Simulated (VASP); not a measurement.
# Li3H4Rh (P1) in VASP: notebook

Runs on Li3H4Rh. Level: PBE. Tasks: single point.

All numbers are computed with VASP 6.6.1; they aren't measurements. Logs are shortened: lines on timing, memory, paths and dates and some standing lists are left out, and cuts for length are marked.

## (1) The cell of the first run

The typed cell holds 8 atoms: a = 4.157 Å, b = 4.977 Å, c = 4.980 Å, α = 100.03°, β = 114.71°, γ = 65.43°.

## (2) Single point, PBE

Contents of INCAR:

```
PREC = Accurate
ENCUT = 650
EDIFF = 1E-6
ISMEAR = 1
SIGMA = 0.0689
LREAL = False
LASPH = True
NELM = 120
ALGO = Normal
ISIF = 2
LWAVE = False
LCHARG = False
GGA = PE
NBANDS = 24
GGA_COMPAT = False
```

Contents of KPOINTS:

```
regular mesh
0
Gamma
  4 3 3
```

Contents of POSCAR:

```
Li3H4Rh
1.0
   -0.0039130000      0.0016110000      4.1566860000
    3.1980360000     -3.2005390000      2.0740870000
    3.1999500000      3.1985380000     -2.0801170000
Li H Rh
3 4 1
Direct
    0.3986908522      0.4051199162      0.2246463229
    0.7711798133      0.8468361870      0.3959927544
    0.6339093575      0.5833612922      0.8015122342
    0.3712348462      0.7307199617      0.3861347516
    0.0573527898      0.6694811180      0.7766801684
    0.7131588162      0.1934094749      0.6525908614
    0.9366405339      0.3485887441      0.2144326385
    0.9798391659      0.0033151760      0.9874145091
```

Potentials or basis: VASP PAW PBE potentials, release 64 (Li_sv, H, Rh_pv).

On the command line:

```sh
$ cat potpaw_PBE.64/Li_sv/POTCAR potpaw_PBE.64/H/POTCAR potpaw_PBE.64/Rh_pv/POTCAR > POTCAR
$ mpirun -np 1 vasp_std > vasp.out
```

OUTCAR:

```text
PREC = Accurate
   ENCUT = 650
   EDIFF = 1E-6
   ISMEAR = 1
   LREAL = False
   LASPH = True
   NELM = 120
   ISIF = 2
   GGA = PE

 ion  position               nearest neighbor table
   1  0.399  0.405  0.225-   4 1.66   8 2.91   8 2.96   8 2.96
   2  0.771  0.847  0.396-   8 2.77   8 2.84   8 2.90
   3  0.634  0.583  0.802-   8 2.76   8 2.83
   4  0.371  0.731  0.386-   1 1.66
   5  0.057  0.669  0.777-   8 1.79
   6  0.713  0.193  0.653-   8 1.74
   7  0.937  0.349  0.214-   8 1.87
   8  0.980  0.003  0.987-   6 1.74   5 1.79   7 1.87   3 2.76   2 2.77   3 2.83   2 2.84   2 2.90
                             1 2.91   1 2.96   1 2.96

  LATTYP: Found a triclinic cell.
 ALAT       =     7.7002851002
 B/A-ratio  =     0.5398096434
 C/A-ratio  =     0.8312275078
 COS(alpha) =     0.0007756327
 COS(beta)  =     0.4159819673
 COS(gamma) =     0.8092541517

  Lattice vectors:

 A1 = (  -3.1921240000,  -3.2017600000,  -6.2332550000)
 A2 = (   0.0039130000,  -0.0016110000,  -4.1566860000)
 A3 = (   0.0019990000,  -6.4006880000,  -0.0024820000)

Analysis of symmetry for initial positions (statically):
=====================================================================
 Subroutine PRICEL returns:
 Original cell was already a primitive cell.

 Routine SETGRP: Setting up the symmetry group for a
 triclinic supercell.

 Subroutine GETGRP returns: Found  1 space group operations
 (whereof  1 operations were pure point group operations)
 out of a pool of  2 trial point group operations.

The static configuration has the point symmetry C_1 .

Analysis of symmetry for dynamics (positions and initial velocities):
=====================================================================
 Subroutine PRICEL returns:
 Original cell was already a primitive cell.

 Routine SETGRP: Setting up the symmetry group for a
 triclinic supercell.

 Subroutine GETGRP returns: Found  1 space group operations
 (whereof  1 operations were pure point group operations)
 out of a pool of  2 trial point group operations.

The dynamic configuration has the point symmetry C_1 .

 Subroutine INISYM returns: Found  1 space group operations
 (whereof  1 operations are pure point group operations),
 and found     1 'primitive' translations

----------------------------------------------------------------------------------------

                                     Primitive cell

  volume of cell :      85.1112

  direct lattice vectors                    reciprocal lattice vectors
    -0.003913000  0.001611000  4.156686000     0.000275516  0.156140026  0.240516011
     3.198036000 -3.200539000  2.074087000     0.156250534 -0.156184487  0.000207623
     3.199950000  3.198538000 -2.080117000     0.156348145  0.156282000  0.000086612

  length of vectors
     4.156688154  4.977220211  4.979679917     0.286753789  0.220925024  0.221062918

  position of ions in fractional coordinates (direct lattice)
     0.398690852  0.405119916  0.224646323
     0.771179813  0.846836187  0.395992754
     0.633909358  0.583361292  0.801512234
     0.371234846  0.730719962  0.386134752
     0.057352790  0.669481118  0.776680168
     0.713158816  0.193409475  0.652590861
     0.936640534  0.348588744  0.214432638
     0.979839166  0.003315176  0.987414509

  ion indices of the primitive-cell ions
   primitive index   ion index
                 1           1
                 2           2
                 3           3
                 4           4
                 5           5
                 6           6
                 7           7
                 8           8

----------------------------------------------------------------------------------------

 KPOINTS: regular mesh

Automatic generation of k-mesh.
 Grid dimensions read from file:
 generate k-points for:    4    3    3

 Generating k-lattice:

  Cartesian coordinates                     Fractional coordinates (reciprocal lattice)
     0.000068879  0.039035006  0.060129003     0.250000000  0.000000000  0.000000000
     0.052083511 -0.052061496  0.000069208     0.000000000  0.333333333  0.000000000
     0.052116048  0.052094000  0.000028871     0.000000000  0.000000000  0.333333333

  Length of vectors
     0.071688447  0.073641675  0.073687639

  Shift w.r.t. Gamma in fractional coordinates (k-lattice)
     0.000000000  0.000000000  0.000000000

 Subroutine IBZKPT returns following result:
 ===========================================

 Found     19 irreducible k-points:

 Following reciprocal coordinates:
            Coordinates               Weight
  0.000000  0.000000  0.000000      1.000000
  0.250000 -0.000000  0.000000      2.000000
  0.500000 -0.000000  0.000000      1.000000
  0.000000  0.333333  0.000000      2.000000
  0.250000  0.333333 -0.000000      2.000000
  0.500000  0.333333  0.000000      2.000000
[... 11 lines left out ...]
  0.500000 -0.333333  0.333333      2.000000
 -0.250000 -0.333333  0.333333      2.000000
   k-points           NKPTS =     19   k-points in BZ     NKDIM =     19   number of bands    NBANDS=     24
   number of dos      NEDOS =    301   number of ions     NIONS =      8
   total plane-waves  NPLWV =  63504
   dimension x,y,z NGX =    36 NGY =   42 NGZ =   42
   dimension x,y,z NGXF=    72 NGYF=   84 NGZF=   84
   ions per type =               3   4   1
   NGX,Y,Z   is equivalent  to a cutoff of  14.40, 14.03, 14.02 a.u.
   NGXF,Y,Z  is equivalent  to a cutoff of  28.80, 28.06, 28.04 a.u.
 SYSTEM =  unknown system
   PREC   = accura    normal or accurate (medium, high low for compatibility)
   ISTART =      0    job   : 0-new  1-cont  2-samecut
   ICHARG =      2    charge: 1-file 2-atom 10-const
   ISPIN  =      1    spin polarized calculation?
   LNONCOLLINEAR =      F non collinear calculations
   LSORBIT =      F    spin-orbit coupling
   LASPH  =      T    aspherical Exc in radial PAW
   ENCUT  =  650.0 eV  47.77 Ry    6.91 a.u.   8.64 10.35 10.35*2*pi/ulx,y,z
   NELM   =    120;   NELMIN=  2; NELMDL= -5     # of ELM steps
   EDIFF  = 0.1E-05   stopping-criterion for ELM
   LREAL  =      F    real-space projection
   EDIFFG = 0.1E-04   stopping-criterion for IOM
   NSW    =      0    number of steps for IOM
   IBRION =     -1    ionic relax: 0-MD 1-quasi-New 2-CG
   NFREE  =      0    steps in history (QN), initial steepest desc. (CG)
   ISIF   =      2    stress and relaxation
   ISYM   =      2    0-nonsym 1-usesym 2-fastsym
   POTIM  = 0.5000    time-step for ionic-motion
   TEBEG  =    0.0;   TEEND  =   0.0 temperature during run
   PSTRESS=    0.0 pullay stress
   NELECT =      28.0000    total number of electrons
   NUPDOWN=      -1.0000    fix difference up-down
   EMIN   =  10.00;   EMAX   =-10.00  energy-range for DOS
   EFERMI =   0.00;   METHOD = LEGACY
   ISMEAR =     1;   SIGMA  =   0.07  broadening in eV -4-tet -1-fermi 0-gaus
   EFERMI_NEDOS =   21; number of points for ismear=-14 and -15
   IALGO  =     38    algorithm
   IMIX   =      4    mixing-type and parameters
     AMIX     =   0.40;   BMIX     =  1.00
     AMIX_MAG =   1.60;   BMIX_MAG =  1.00
  volume/ion in A,a.u.               =      10.64        71.79
  Fermi-wavevector in a.u.,A,eV,Ry     =   1.130139  2.135653 17.377561  1.277215
  Thomas-Fermi vector in A             =   2.266835
   LORBIT       =      0    0 simple, 1 ext, 2 COOP (PROOUT), +10 PAW based schemes
   GGA     = PE    functional components
   LHFCALC =     F    Hartree Fock is set to
   AEXX    =    0.0000 exact exchange contribution
   IVDW    =     0    specifies the selected vdW correction
   LEPSILON=     F    determine dielectric tensor
   LRPA    =     F    only Hartree local field effects (RPA)
 non-spin polarized calculation
 Methfessel and Paxton  Order N= 1 SIGMA  =   0.07
  energy-cutoff  :      650.00
  volume of cell :       85.11
 maximum number of plane-waves:      3219
 NGX is ok and might be reduce to    36
   NGX = 17   NGY = 21   NGZ = 21

 number of electron      28.0000005 magnetization

 Free energy of the ion-electron system (eV)
  ---------------------------------------------------
  ext. energy  EPLUGINS =         0.00000000
  ---------------------------------------------------
  free energy    TOTEN  =       -28.31581130 eV

  energy without entropy =      -28.31666302  energy(sigma->0) =      -28.31609521

 E-fermi :   1.5735     XC(G=0):  -8.6083

 val. band max:        1.5208016610   @ k =   0.5000  -0.0000   0.0000
 cond. band min:       1.9074125617   @ k =   0.2500  -0.3333   0.3333
 fundamental gap:      0.3866109007
 Fermi energy:         1.5735339871

 k-point     1 :       0.0000    0.0000    0.0000
  band No.  band energies     occupation
      1     -44.0835      2.00000
      2     -44.0417      2.00000
      3     -44.0338      2.00000
      4     -44.0021      2.00000
      5     -43.9659      2.00000
      6     -43.3074      2.00000
[... 16 lines left out ...]
     23      10.3490      0.00000
     24      10.5607      0.00000

 k-point     2 :       0.2500   -0.0000    0.0000
  band No.  band energies     occupation
      1     -44.0826      2.00000
      2     -44.0460      2.00000
      3     -44.0313      2.00000
      4     -44.0020      2.00000
      5     -43.9652      2.00000
      6     -43.3078      2.00000
[... 16 lines left out ...]
     23      10.7651      0.00000
     24      12.5915      0.00000

 k-point     3 :       0.5000   -0.0000    0.0000
  band No.  band energies     occupation
      1     -44.0815      2.00000
      2     -44.0477      2.00000
      3     -44.0326      2.00000
      4     -44.0008      2.00000
      5     -43.9646      2.00000
      6     -43.3083      2.00000
[... 16 lines left out ...]
     23      10.9001      0.00000
     24      12.0578      0.00000

 k-point     4 :       0.0000    0.3333    0.0000
  band No.  band energies     occupation
      1     -44.0865      2.00000
      2     -44.0486      2.00000
      3     -44.0318      2.00000
      4     -44.0031      2.00000
      5     -43.9571      2.00000
      6     -43.3074      2.00000
[... 16 lines left out ...]
     23      11.2531      0.00000
     24      11.5663      0.00000

 k-point     5 :       0.2500    0.3333   -0.0000
  band No.  band energies     occupation
      1     -44.0826      2.00000
      2     -44.0449      2.00000
      3     -44.0389      2.00000
      4     -43.9994      2.00000
      5     -43.9611      2.00000
      6     -43.3078      2.00000
[... 16 lines left out ...]
     23      10.6088      0.00000
     24      12.3982      0.00000

 k-point     6 :       0.5000    0.3333    0.0000
  band No.  band energies     occupation
      1     -44.0799      2.00000
      2     -44.0490      2.00000
      3     -44.0382      2.00000
      4     -43.9986      2.00000
      5     -43.9615      2.00000
      6     -43.3082      2.00000
[... 16 lines left out ...]
     23      10.8103      0.00000
     24      12.2974      0.00000
[... 244 lines left out ...]
 k-point    16 :       0.0000   -0.3333    0.3333
  band No.  band energies     occupation
      1     -44.0839      2.00000
      2     -44.0604      2.00000
      3     -44.0355      2.00000
      4     -43.9921      2.00000
      5     -43.9550      2.00000
      6     -43.3074      2.00000
[... 16 lines left out ...]
     23      11.2696      0.00000
     24      12.1216      0.00000

 k-point    17 :       0.2500   -0.3333    0.3333
  band No.  band energies     occupation
      1     -44.0806      2.00000
      2     -44.0592      2.00000
      3     -44.0397      2.00000
      4     -43.9913      2.00000
      5     -43.9561      2.00000
      6     -43.3078      2.00000
[... 16 lines left out ...]
     23      11.8938      0.00000
     24      12.3686      0.00000

 k-point    18 :       0.5000   -0.3333    0.3333
  band No.  band energies     occupation
      1     -44.0811      2.00000
      2     -44.0491      2.00000
      3     -44.0373      2.00000
      4     -43.9985      2.00000
      5     -43.9612      2.00000
      6     -43.3082      2.00000
[... 16 lines left out ...]
     23      11.8994      0.00000
     24      12.5191      0.00000

 k-point    19 :      -0.2500   -0.3333    0.3333
  band No.  band energies     occupation
      1     -44.0841      2.00000
      2     -44.0509      2.00000
      3     -44.0325      2.00000
      4     -43.9996      2.00000
      5     -43.9600      2.00000
      6     -43.3077      2.00000
[... 16 lines left out ...]
     23      11.0555      0.00000
     24      12.5698      0.00000

------------------------ aborting loop because EDIFF is reached ----------------------------------------

  FORCE on cell =-STRESS in cart. coord.  units (eV):
  Direction    XX          YY          ZZ          XY          YZ          ZX
  --------------------------------------------------------------------------------------
  -------------------------------------------------------------------------------------
  Total       -3.4486357     -5.8674781     -2.4335791     -0.2495370     -0.1159794      0.1994702
  in kB      -64.9189118   -110.4524584    -45.8109582     -4.6974143     -2.1832565      3.7549316
  external PRESSURE =     -73.7274428 kB  Pullay stress =       0.0000000 kB

 VOLUME and BASIS-vectors are now :
 -----------------------------------------------------------------------------
  energy-cutoff  :      650.00
  volume of cell :       85.11
      direct lattice vectors                 reciprocal lattice vectors
    -0.003913000  0.001611000  4.156686000     0.000275516  0.156140026  0.240516011
     3.198036000 -3.200539000  2.074087000     0.156250534 -0.156184487  0.000207623
     3.199950000  3.198538000 -2.080117000     0.156348145  0.156282000  0.000086612

 POSITION                                       TOTAL-FORCE (eV/Angst)
 -----------------------------------------------------------------------------------
      2.01288     -0.57742      2.03020        -0.895014     -0.081471      0.058004
      3.97235     -1.44249      4.13825        -0.036828      0.101074      0.040412
      4.42793      0.69762      2.17766         0.326465     -0.079674     -0.149261
      3.57103     -1.10303      2.25548         0.275995     -1.546038     -0.352454
      4.62614      0.34163      0.01137         1.070034     -0.035818     -0.067752
      2.70400      1.46947      2.00806         0.328277      1.046335     -0.058197
      1.79731     -0.42829      4.17028        -1.212578      0.054115     -0.126577
      3.16644      3.14925      2.02582         0.143648      0.541475      0.655826
 -----------------------------------------------------------------------------------
    total drift:                               -0.000129     -0.000224     -0.000330

  FREE ENERGIE OF THE ION-ELECTRON SYSTEM (eV)
  ---------------------------------------------------
  free  energy   TOTEN  =       -28.3158112962 eV

  energy  without entropy=      -28.3166630241  energy(sigma->0) =      -28.31609521
```

It took 87 s on 1 thread of Intel Xeon 8481C, shared host; peak memory 0.26 GiB.

What came out:

```yaml
Free_energy: -28.3158 eV
Pressure: -7.4 GPa
Largest_force: 1.610 eV/Å
Band_gap_on_the_k_mesh: 0.39 eV
```

Forces in eV/Å, atoms in the order of the input:
```
Li  -0.895 -0.081  0.058
Li  -0.037  0.101  0.040
Li   0.326 -0.080 -0.149
H    0.276 -1.546 -0.352
H    1.070 -0.036 -0.068
H    0.328  1.046 -0.058
H   -1.213  0.054 -0.127
Rh   0.144  0.541  0.656
```

Levels at points of the mesh, in eV from the valence-band top:
```csv
k point,band 12,band 13,band 14,band 15,band 16,band 17
"(0.00, 0.00, 0.00)",-1.27,-1.01,-0.88,1.77,3.19,5.68
"(0.50, 0.00, 0.00)",-1.15,-1.12,0.00,1.23,1.50,4.83
```

Caveat: the k points lie up to 0.46 Å⁻¹ apart; forces of over 1 eV/Å act on the atoms, so gaps and moduli don't describe the material at rest. A k mesh can miss the band edges.

(Part 1 of 2 ends here.)
